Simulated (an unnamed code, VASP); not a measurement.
**One calculation of Ni, two programs**

```
Ni
1.0
     2.51037    0.00000    0.00000
    -1.25519    2.17405    0.00000
     0.00000    0.00000    8.22598
Ni
4
Direct
  0.00000 0.00000 0.00000
  0.00000 0.00000 0.50000
  0.33333 0.66667 0.25000
  0.66667 0.33333 0.75000
```

Alike in both runs: task single point; functional PBEsol; k mesh 17 × 17 × 5; occupations fermi-dirac, width 0.05 eV; collinear spin.

|  | VASP | unnamed code |
| --- | --- | --- |
| version | VASP 6.6.1 | unnamed code |
| potentials or method | VASP PAW PBE potentials, release 64 (Ni) | plane waves (420 eV) with PAW, scalar-relativistic |
| plane-wave cutoff (eV) | 520 | 420 |
| valence electrons in the cell | 40 | 72 |

|  | VASP | unnamed code | unnamed code less VASP |
| --- | --- | --- | --- |
| pressure (GPa) | -14.3 | -14.5 | -0.18 |
| net moment per atom (μB) | 0.64 | 0.66 | +0.014 |
| size of the moment on the site where the two differ most (μB) | 0.66 | 0.70 | +0.041 |

VASP's potentials were made for PBE, not for PBEsol, and the unnamed code warns of the same on its side. Site moments also hang on the region over which each program counts them. The functional is the same, so the differences come from potentials, cutoffs and numerics. VASP's potentials hold 40 valence electrons a cell and the unnamed code's 72, so a difference there can come from the potentials and not from the codes.
